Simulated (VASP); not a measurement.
Runs of VASP 6.6.1 on Be. The structure is that of space group Im-3m (No. 229), or close to it. The cells are those of the table. This isn't the form of Be at room conditions, which is hcp.

```tsv
cell	gap on the mesh (eV)	pressure (GPa)
a = 2.194 Å, angles 109.5°, 1 atom	none	-4.4
a = 2.180 Å, angles 109.5°, 1 atom	none	-2.2
a = 2.165 Å, angles 109.5°, 1 atom	none	(b)
a = 2.151 Å, angles 109.5°, 1 atom	none	2.8
a = 2.136 Å, angles 109.5°, 1 atom	none	(a)
```

Alike in all rows: task electric field gradients; level PBE; potentials or basis VASP PAW PBE potentials, release 64 (Be); no spin polarisation; k mesh 20 × 20 × 20; cutoff (eV) 520; smearing fermi-dirac 0.05 eV.

Problem. Estimate the missing entries.

Solution. (a) 5.6; (b) 0.2.

Caveats: the cell stands under tension (at least some runs); the cell stands under pressure (at least some runs).

A gap of «none» marks levels without a gap at the run's occupations.

Cost: 5 timed runs behind this needed 7.8 to 10 s of wall time each (median 8.5 s), on one MPI rank of Intel Xeon Platinum 8259CL (Skylake/Cascade Lake). Launch command: `mpirun -np 1 vasp_std > vasp.out`. The hosts were shared, so the times are rough.
